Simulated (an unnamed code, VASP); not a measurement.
## Al23InN24: VASP beside the unnamed code

```
CELL_PARAMETERS angstrom
9.33900 0.00000 0.00000
-3.11300 5.39187 0.00000
0.00000 0.00000 9.96200
ATOMIC_POSITIONS crystal
In 0.10961 0.33247 0.00061
Al 0.11108 0.33335 0.49919
Al 0.11333 0.83498 0.99908
Al 0.10988 0.83232 0.50009
Al 0.44594 0.33112 0.99932
Al 0.44592 0.33394 0.49943
Al 0.44865 0.84013 0.99871
Al 0.44669 0.83553 0.49970
Al 0.77565 0.33405 0.99940
Al 0.77704 0.33478 0.49951
Al 0.77271 0.82690 0.99900
Al 0.77642 0.83019 0.49972
Al 0.22385 0.16482 0.25516
Al 0.22370 0.16458 0.74499
Al 0.22428 0.67124 0.25498
Al 0.22425 0.67144 0.74508
Al 0.55593 0.16710 0.24894
Al 0.55642 0.16822 0.74954
Al 0.55491 0.66605 0.24887
Al 0.55504 0.66551 0.74950
Al 0.88549 0.16377 0.25525
Al 0.88495 0.16359 0.74462
Al 0.88932 0.66720 0.24868
Al 0.88885 0.66660 0.74950
N 0.11077 0.33311 0.21301
N 0.11079 0.33325 0.69142
N 0.11227 0.83415 0.19076
N 0.10886 0.83150 0.68834
N 0.44363 0.33247 0.19051
N 0.44614 0.33432 0.68870
N 0.44418 0.83342 0.19010
N 0.44739 0.83591 0.68927
N 0.77862 0.33331 0.19043
N 0.77720 0.33564 0.68881
N 0.77771 0.83376 0.19014
N 0.77637 0.82937 0.68929
N 0.22333 0.16550 0.44433
N 0.23276 0.15369 0.93265
N 0.22388 0.66987 0.44439
N 0.23426 0.69682 0.93285
N 0.55606 0.16731 0.43901
N 0.55814 0.17128 0.94002
N 0.55518 0.66613 0.43914
N 0.55194 0.66183 0.94051
N 0.88639 0.16449 0.44475
N 0.86519 0.14810 0.93264
N 0.88887 0.66684 0.43882
N 0.89016 0.66804 0.94123
```

Alike in both runs: functional PBE; k mesh 3 × 4 × 2; occupations fermi-dirac, width 0.01 eV; no spin polarisation.

The unnamed code relaxed the structure, and its values are those at the end. VASP's run is a single point on that final structure, the one shown.

|  | VASP | unnamed code |
| --- | --- | --- |
| version | VASP 6.6.1 | unnamed code |
| potentials or method | VASP PAW PBE potentials, release 64 (In_d, Al, N) | plane-wave PAW, scalar-relativistic |
| plane-wave cutoff (eV) | 520 | 420 |
| valence electrons in the cell | 202 | 202 |

```csv
,VASP,unnamed code,unnamed code less VASP
gap on the k mesh at the Fermi level (eV),3.92,3.91,-0.008
pressure (GPa),7.2,7.4,+0.24
rms of the force components (eV/Å),0.007,0.007,-0.0004
```

The unnamed code's warnings: stress scf threshold loose.

Run times:

- unnamed code: 9.2 min of wall time on 1 thread of an Arm Neoverse V1, started by `dft run input.yaml --threads 1 --pin off --max-ram 3072MiB --backend cpu --events-out ev --progress --plain --runs-dir out`.

Each run was timed once on a shared host, so it is rough. The unnamed code's time covers its whole relaxation, of 5 steps. The unnamed code was a development build.
